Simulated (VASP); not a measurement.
Wanted: the native input for a VASP 6.6.1 run.

```yaml
Task: single point
Functional: r2SCAN
Potentials_or_basis: VASP PAW PBE potentials, release 64 (Fe)
Cutoff: 660 eV
k_mesh: 14 × 14 × 14
Occupations: fermi-dirac, width 0.05 eV
Spin: no spin polarisation
Dipole_correction: no
Further_INCAR_settings: ALGO = Normal; EDIFF = 1e-06; NBANDS = 10
```

Fe:

```xyz
1
Lattice="-1.4667 1.4667 1.4667 1.4667 -1.4667 1.4667 1.4667 1.4667 -1.4667" Properties=species:S:1:pos:R:3 pbc="T T T"
Fe    0.0000    0.0000    0.0000
```

The input as run:

POSCAR

```
Fe
1.0
   -1.4666599429      1.4666599429      1.4666599429
    1.4666599429     -1.4666599429      1.4666599429
    1.4666599429      1.4666599429     -1.4666599429
Fe
1
Direct
    0.0000000000      0.0000000000      0.0000000000
```

INCAR.step1

```
PREC = Accurate
ENCUT = 660
ISMEAR = -1
SIGMA = 0.05
LREAL = False
LASPH = True
NELM = 120
NBANDS = 10
GGA = PE
ALGO = Normal
EDIFF = 1E-5
LWAVE = True
LCHARG = False
GGA_COMPAT = False
```

INCAR.step2

```
PREC = Accurate
ENCUT = 660
EDIFF = 1E-6
ISMEAR = -1
SIGMA = 0.05
LREAL = False
LASPH = True
NELM = 120
ALGO = Normal
ISIF = 2
LWAVE = False
LCHARG = True
METAGGA = R2SCAN
LMIXTAU = True
LELF = True
LVHAR = True
NBANDS = 10
ISTART = 1
GGA_COMPAT = False
```

KPOINTS

```
regular mesh
0
Gamma
  14 14 14
```

Potentials or basis: VASP PAW PBE potentials, release 64 (Fe).

The run is started by

```console
$ cat potpaw_PBE.64/Fe/POTCAR > POTCAR
$ cp INCAR.step1 INCAR
$ mpirun -np 1 vasp_std > vasp.out
$ cp INCAR.step2 INCAR
$ mpirun -np 1 vasp_std > vasp.out
```

Results of the run:

- Pressure: -38.9 GPa
- Band gap on the k mesh: zero (bands 4 and 5 overlap by 1.44 eV)

Caveat: the cell stands under tension; the PAW data sets were made with another functional, which shifts forces and pressure a little; the run has no spin polarisation.

Wall time 47 s on 1 thread of Intel Xeon 8481C, with other jobs on the host, peak memory 0.16 GiB.
